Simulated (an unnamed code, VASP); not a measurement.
**One calculation of SiGe2, two programs**

```
Si Ge
1.0
     0.00000    3.06990    3.06990
     3.06990    0.00000    3.06990
     3.06990    3.06990    0.00000
Si Ge
1 2
Direct
  0.00000 0.00000 0.00000
  0.25000 0.25000 0.25000
  0.75000 0.75000 0.75000
```

Alike in both runs: functional r2SCAN; k mesh 14 × 14 × 14; occupations gaussian, width 0.1 eV; no spin polarisation.

The unnamed code relaxed the structure, and its values are those at the end. VASP's run is a single point on that final structure, the one shown.

```csv
,VASP,unnamed code
version,VASP 6.6.1,unnamed code
potentials or method,"VASP PAW PBE potentials, release 64 (Si, Ge_d)","scalar-relativistic, plane waves, PAW"
plane-wave cutoff (eV),520,500
valence electrons in the cell,32,32
```

VASP gave:

| Property | Result |
| --- | --- |
| gap on the k mesh at the Fermi level (eV) | none |
| pressure (GPa) | -0.1 |

Q: Estimate the unnamed code's values.

A: gap on the k mesh at the Fermi level (eV): none; pressure (GPa): 0.0.

VASP's potentials were made for PBE, not for r2SCAN. A gap of «none» marks a metal or a gap that the smearing closes. With one functional, cell and mesh, what is left measures potentials, basis and numerics.

Cost of the runs:

|  | unnamed code | VASP |
| --- | --- | --- |
| wall time | 45 s | not given |
| run on | 1 thread | 1 core |
| processor | AMD EPYC 7R43 (Zen 3) | Intel Xeon Platinum 8488C (Sapphire Rapids) |
| launch command | `dft run input.yaml --threads 1 --pin off --max-ram 2560MiB --backend cpu --events-out ev --progress --plain --runs-dir out` | `mpirun -np 1 vasp_std > vasp.out` |

Each time is that of a single run on a shared host, so it is rough. The unnamed code's time covers its whole relaxation, of 3 steps. The unnamed code was a development build.
